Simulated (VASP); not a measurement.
# C2NH7 in VASP: single point with LDA

Aim: the single point of C2NH7 with LDA.

All numbers are computed with VASP 6.6.1; they aren't measurements. Logs are shortened: lines on timing, memory, paths and dates and some standing lists are left out, and cuts for length are marked.

## 1. The cell of the first run

The cell holds a molecule in a box, 10 atoms: a = 14.427 Å, b = 14.927 Å, c = 15.427 Å, α = 90.00°, β = 90.00°, γ = 90.00°.

## 2. Single point, LDA

Contents of INCAR:

```
SYSTEM = H7C2N
ALGO = Normal
EDIFF = 1E-6
ENCUT = 520
GGA = CA
GGA_COMPAT = .FALSE.
ISIF = 2
ISMEAR = 0
LASPH = .TRUE.
LCHARG = .FALSE.
LREAL = .FALSE.
LWAVE = .FALSE.
NBANDS = 21
NELM = 120
NELMDL = -8
PREC = Accurate
SIGMA = 0.005
```

Contents of KPOINTS:

```
k-points
0
G
  1 1 1
  0 0 0
```

Contents of POSCAR:

```
H7C2N
1.0
   14.4267172524      0.0000000000      0.0000000000
    0.0000000000     14.9267172524      0.0000000000
    0.0000000000      0.0000000000     15.4267172524
C N H
2 1 7
Direct
    0.5791422400      0.5337262800      0.5141034300
    0.4202688400      0.4895928900      0.4862112300
    0.5177935400      0.4724902900      0.4680775000
    0.5681935300      0.5350962300      0.5853502300
    0.6516817200      0.5158008100      0.5014489200
    0.5681378300      0.6021894200      0.4898389300
    0.5336336100      0.4081197300      0.4845350400
    0.4012621700      0.5558849400      0.4606606400
    0.3770938100      0.4396142600      0.4531344700
    0.4025676900      0.4889508800      0.5562724100
```

Potentials or basis: VASP PAW LDA potentials, release 64 (C, N, H).

The run is started by

```
$ cat potpaw_LDA.64/C/POTCAR potpaw_LDA.64/N/POTCAR potpaw_LDA.64/H/POTCAR > POTCAR
$ mpirun -np 1 vasp_gam > vasp.out
```

OUTCAR:

```text
SYSTEM = H7C2N
   EDIFF = 1E-6
   ENCUT = 520
   GGA = CA
   ISIF = 2
   ISMEAR = 0
   LASPH = .TRUE.
   LREAL = .FALSE.
   NELM = 120
   NELMDL = -8
   PREC = Accurate

 ion  position               nearest neighbor table
   1  0.579  0.534  0.514-   5 1.10   6 1.10   4 1.11   3 1.46
   2  0.420  0.490  0.486-   9 1.10   8 1.10  10 1.11   3 1.46
   3  0.518  0.472  0.468-   7 1.02   1 1.46   2 1.46
   4  0.568  0.535  0.585-   1 1.11
   5  0.652  0.516  0.501-   1 1.10
   6  0.568  0.602  0.490-   1 1.10
   7  0.534  0.408  0.485-   3 1.02
   8  0.401  0.556  0.461-   2 1.10
   9  0.377  0.440  0.453-   2 1.10
  10  0.403  0.489  0.556-   2 1.11

  LATTYP: Found a simple orthorhombic cell.
 ALAT       =    14.4267172524
 B/A-ratio  =     1.0346579191
 C/A-ratio  =     1.0693158383

  Lattice vectors:

 A1 = (  14.4267172524,   0.0000000000,   0.0000000000)
 A2 = (   0.0000000000,  14.9267172524,   0.0000000000)
 A3 = (   0.0000000000,   0.0000000000,  15.4267172524)

Analysis of symmetry for initial positions (statically):
=====================================================================
 Subroutine PRICEL returns:
 Original cell was already a primitive cell.

 Routine SETGRP: Setting up the symmetry group for a
 simple orthorhombic supercell.

 Subroutine GETGRP returns: Found  1 space group operations
 (whereof  1 operations were pure point group operations)
 out of a pool of  8 trial point group operations.

The static configuration has the point symmetry C_1 .

Analysis of symmetry for dynamics (positions and initial velocities):
=====================================================================
 Subroutine PRICEL returns:
 Original cell was already a primitive cell.

 Routine SETGRP: Setting up the symmetry group for a
 simple orthorhombic supercell.

 Subroutine GETGRP returns: Found  1 space group operations
 (whereof  1 operations were pure point group operations)
 out of a pool of  8 trial point group operations.

The dynamic configuration has the point symmetry C_1 .

 Subroutine INISYM returns: Found  1 space group operations
 (whereof  1 operations are pure point group operations),
 and found     1 'primitive' translations

----------------------------------------------------------------------------------------

                                     Primitive cell

  volume of cell :    3322.0437

  direct lattice vectors                    reciprocal lattice vectors
    14.426717252  0.000000000  0.000000000     0.069315838  0.000000000  0.000000000
     0.000000000 14.926717252  0.000000000     0.000000000  0.066993967  0.000000000
     0.000000000  0.000000000 15.426717252     0.000000000  0.000000000  0.064822605

  length of vectors
    14.426717252 14.926717252 15.426717252     0.069315838  0.066993967  0.064822605

  position of ions in fractional coordinates (direct lattice)
     0.579142240  0.533726280  0.514103430
     0.420268840  0.489592890  0.486211230
     0.517793540  0.472490290  0.468077500
     0.568193530  0.535096230  0.585350230
     0.651681720  0.515800810  0.501448920
     0.568137830  0.602189420  0.489838930
     0.533633610  0.408119730  0.484535040
     0.401262170  0.555884940  0.460660640
     0.377093810  0.439614260  0.453134470
     0.402567690  0.488950880  0.556272410

  ion indices of the primitive-cell ions
   primitive index   ion index
                 1           1
                 2           2
                 3           3
                 4           4
                 5           5
                 6           6
                 7           7
                 8           8
                 9           9
                10          10

----------------------------------------------------------------------------------------

 KPOINTS: k-points

Automatic generation of k-mesh.
 Grid dimensions read from file:
 generate k-points for:    1    1    1

 Generating k-lattice:

  Cartesian coordinates                     Fractional coordinates (reciprocal lattice)
     0.069315838  0.000000000  0.000000000     1.000000000  0.000000000  0.000000000
     0.000000000  0.066993967  0.000000000     0.000000000  1.000000000  0.000000000
     0.000000000  0.000000000  0.064822605     0.000000000  0.000000000  1.000000000

  Length of vectors
     0.069315838  0.066993967  0.064822605

  Shift w.r.t. Gamma in fractional coordinates (k-lattice)
     0.000000000  0.000000000  0.000000000

 Subroutine IBZKPT returns following result:
 ===========================================

 Found      1 irreducible k-points:

 Following reciprocal coordinates:
            Coordinates               Weight
  0.000000  0.000000  0.000000      1.000000
   k-points           NKPTS =      1   k-points in BZ     NKDIM =      1   number of bands    NBANDS=     21
   number of dos      NEDOS =    301   number of ions     NIONS =     10
   total plane-waves  NPLWV = ******
   dimension x,y,z NGX =   108 NGY =  112 NGZ =  120
   dimension x,y,z NGXF=   216 NGYF=  224 NGZF=  240
   ions per type =               2   1   7
   NGX,Y,Z   is equivalent  to a cutoff of  12.45, 12.47, 12.93 a.u.
   NGXF,Y,Z  is equivalent  to a cutoff of  24.89, 24.95, 25.86 a.u.
 SYSTEM =  H7C2N
   PREC   = accura    normal or accurate (medium, high low for compatibility)
   ISTART =      0    job   : 0-new  1-cont  2-samecut
   ICHARG =      2    charge: 1-file 2-atom 10-const
   ISPIN  =      1    spin polarized calculation?
   LNONCOLLINEAR =      F non collinear calculations
   LSORBIT =      F    spin-orbit coupling
   LASPH  =      T    aspherical Exc in radial PAW
   ENCUT  =  520.0 eV  38.22 Ry    6.18 a.u.  26.82 27.75 28.68*2*pi/ulx,y,z
   NELM   =    120;   NELMIN=  2; NELMDL= -8     # of ELM steps
   EDIFF  = 0.1E-05   stopping-criterion for ELM
   LREAL  =      F    real-space projection
   EDIFFG = 0.1E-04   stopping-criterion for IOM
   NSW    =      0    number of steps for IOM
   IBRION =     -1    ionic relax: 0-MD 1-quasi-New 2-CG
   NFREE  =      0    steps in history (QN), initial steepest desc. (CG)
   ISIF   =      2    stress and relaxation
   ISYM   =      2    0-nonsym 1-usesym 2-fastsym
   POTIM  = 0.5000    time-step for ionic-motion
   TEBEG  =    0.0;   TEEND  =   0.0 temperature during run
   PSTRESS=    0.0 pullay stress
   NELECT =      20.0000    total number of electrons
   NUPDOWN=      -1.0000    fix difference up-down
   EMIN   =  10.00;   EMAX   =-10.00  energy-range for DOS
   EFERMI =   0.00;   METHOD = LEGACY
   ISMEAR =     0;   SIGMA  =   0.01  broadening in eV -4-tet -1-fermi 0-gaus
   EFERMI_NEDOS =   21; number of points for ismear=-14 and -15
   IALGO  =     38    algorithm
   IMIX   =      4    mixing-type and parameters
     AMIX     =   0.40;   BMIX     =  1.00
     AMIX_MAG =   1.60;   BMIX_MAG =  1.00
  volume/ion in A,a.u.               =     332.20      2241.83
  Fermi-wavevector in a.u.,A,eV,Ry     =   0.297817  0.562793  1.206770  0.088695
  Thomas-Fermi vector in A             =   1.163667
   LORBIT       =      0    0 simple, 1 ext, 2 COOP (PROOUT), +10 PAW based schemes
   GGA     = CA    functional components
   LHFCALC =     F    Hartree Fock is set to
   AEXX    =    0.0000 exact exchange contribution
   IVDW    =     0    specifies the selected vdW correction
   LEPSILON=     F    determine dielectric tensor
   LRPA    =     F    only Hartree local field effects (RPA)
 non-spin polarized calculation
 Gauss-broadening in eV      SIGMA  =   0.01
  energy-cutoff  :      520.00
  volume of cell :     3322.04
 maximum number of plane-waves:     44728
 NGX is ok and might be reduce to   108

 number of electron      20.0000004 magnetization

 Free energy of the ion-electron system (eV)
  ---------------------------------------------------
  ext. energy  EPLUGINS =         0.00000000
  ---------------------------------------------------
  free energy    TOTEN  =       -54.49307211 eV

  energy without entropy =      -54.49307211  energy(sigma->0) =      -54.49307211

 E-fermi :  -4.9400     XC(G=0):  -0.3942

 val. band max:       -5.0137652278   @ k =   0.0000   0.0000   0.0000
 cond. band min:      -0.5309070157   @ k =   0.0000   0.0000   0.0000
 fundamental gap:      4.4828582121
 Fermi energy:        -4.9400387729

 k-point     1 :       0.0000    0.0000    0.0000
  band No.  band energies     occupation
      1     -22.1934      2.00000
      2     -17.0668      2.00000
      3     -15.2164      2.00000
      4     -11.9757      2.00000
      5     -10.6791      2.00000
      6     -10.6758      2.00000
      7      -9.1904      2.00000
      8      -8.6937      2.00000
      9      -8.6248      2.00000
     10      -5.0138      2.00000
     11      -0.5309      0.00000
     12       0.0770      0.00000
     13       0.2322      0.00000
     14       0.2799      0.00000
     15       0.3819      0.00000
     16       0.5634      0.00000
     17       0.6304      0.00000
     18       0.9049      0.00000
     19       0.9814      0.00000
     20       1.0181      0.00000
     21       1.0304      0.00000

------------------------ aborting loop because EDIFF is reached ----------------------------------------

  FORCE on cell =-STRESS in cart. coord.  units (eV):
  Direction    XX          YY          ZZ          XY          YZ          ZX
  --------------------------------------------------------------------------------------
  -------------------------------------------------------------------------------------
  Total       -1.1244142     -0.0377777     -0.0861171     -0.2811104     -0.3148465     -0.1243091
  in kB       -0.5422900     -0.0182197     -0.0415331     -0.1355758     -0.1518463     -0.0599526
  external PRESSURE =      -0.2006809 kB  Pullay stress =       0.0000000 kB

 VOLUME and BASIS-vectors are now :
 -----------------------------------------------------------------------------
  energy-cutoff  :      520.00
  volume of cell :     3322.04
      direct lattice vectors                 reciprocal lattice vectors
    14.426717252  0.000000000  0.000000000     0.069315838  0.000000000  0.000000000
     0.000000000 14.926717252  0.000000000     0.000000000  0.066993967  0.000000000
     0.000000000  0.000000000 15.426717252     0.000000000  0.000000000  0.064822605

 POSITION                                       TOTAL-FORCE (eV/Angst)
 -----------------------------------------------------------------------------------
      8.35512      7.96678      7.93093        -0.415084     -0.397594     -0.323296
      6.06310      7.30801      7.50064         0.639748     -0.094823     -0.124778
      7.47006      7.05273      7.22090        -0.220203      0.482965      0.433258
      8.19717      7.98723      9.03003        -0.050394     -0.008441      0.099842
      9.40163      7.69921      7.73571         0.097038     -0.019349     -0.023363
      8.19636      8.98871      7.55661        -0.025959      0.106846     -0.046079
      7.69858      6.09189      7.47479         0.040594     -0.123225     -0.028749
      5.78890      8.29754      7.10648        -0.017690      0.108457     -0.044578
      5.44023      6.56200      6.99038        -0.058571     -0.064759     -0.052730
      5.80773      7.29843      8.58146         0.010522      0.009924      0.110472
 -----------------------------------------------------------------------------------
    total drift:                               -0.000327     -0.000074      0.000154

  FREE ENERGIE OF THE ION-ELECTRON SYSTEM (eV)
  ---------------------------------------------------
  free  energy   TOTEN  =       -54.4930721057 eV

  energy  without entropy=      -54.4930721057  energy(sigma->0) =      -54.49307211
```

Wall time 4.4 min (1 thread of Intel Xeon (Emerald Rapids), shared host); peak memory 1.5 GiB.

Results:

- Free energy: -54.4931 eV
- Largest force: 0.685 eV/Å
- Gap between the frontier levels: 4.48 eV

Forces on the atoms (eV/Å):
```
C   -0.415 -0.398 -0.323
C    0.640 -0.095 -0.125
N   -0.220  0.483  0.433
H   -0.050 -0.008  0.100
H    0.097 -0.019 -0.023
H   -0.026  0.107 -0.046
H    0.041 -0.123 -0.029
H   -0.018  0.108 -0.045
H   -0.059 -0.065 -0.053
H    0.011  0.010  0.110
```

Levels at points of the mesh, in eV from the valence-band top:
```tsv
k point	band 8	band 9	band 10	band 11	band 12	band 13
(0.00, 0.00, 0.00)	-3.68	-3.61	0.00	4.48	5.09	5.25
```
